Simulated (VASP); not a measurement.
Set up this calculation in VASP 6.6.1, as the native input.

```
Task                   : single point
Functional             : PBE
Potentials or basis    : VASP PAW PBE potentials, release 64 (Al, Sb, Br)
Cutoff                 : 520 eV
k mesh                 : 6 × 6 × 4
Occupations            : gaussian, width 0.1 eV
Spin                   : no spin polarisation
Dipole correction      : no
Further INCAR settings : ALGO = Normal; EDIFF = 1e-07; NBANDS = 22
```

The structure of AlSb2Br2 lies in POSCAR:

```
AlSb2Br2
1.0
    4.7392140858      0.0000000000      0.0000000000
   -2.3696070430      4.1042797923      0.0000000000
    0.0000000000      0.0000000000      7.4347453761
Al Sb Br
1 2 2
Direct
    0.0000000000      0.0000000000      0.0000000000
    0.3333333333      0.6666666667      0.6444000000
    0.6666666667      0.3333333333      0.3556000000
    0.3333333333      0.6666666667      0.2599000000
    0.6666666667      0.3333333333      0.7401000000
```

One way to write it, as run:

INCAR

```
ALGO = Normal ; EDIFF = 1E-7
ENCUT = 520 ; GGA = PE
ISIF = 2 ; ISMEAR = 0
LASPH = T ; LCHARG = F
LREAL = F ; LWAVE = F
NBANDS = 22 ; NELM = 60
PREC = Accurate ; SIGMA = 0.1
```

KPOINTS

```
k-points
0
Gamma
  6 6 4
```

Potentials or basis: VASP PAW PBE potentials, release 64 (Al, Sb, Br).

Launch:

```console
$ cat potpaw_PBE.64/Al/POTCAR potpaw_PBE.64/Sb/POTCAR potpaw_PBE.64/Br/POTCAR > POTCAR
$ mpirun -np 1 vasp_std > vasp.out
```

Results of the run:

```
Pressure               : 8.0 GPa
Largest force          : 2.588 eV/Å
Band gap on the k mesh : zero (an odd number of electrons rules out a gap without spin polarisation)
```

Caveat: the cell stands under pressure; spin-orbit coupling is left out, which moves the levels of the heavy elements; an odd number of electrons without spin polarisation forces a metal; a magnetic or distorted state may lie lower.

Run time: 76 s on 1 thread of Oxide Virtual Turin-like Processor, with other jobs on the host, peak memory 0.24 GiB.
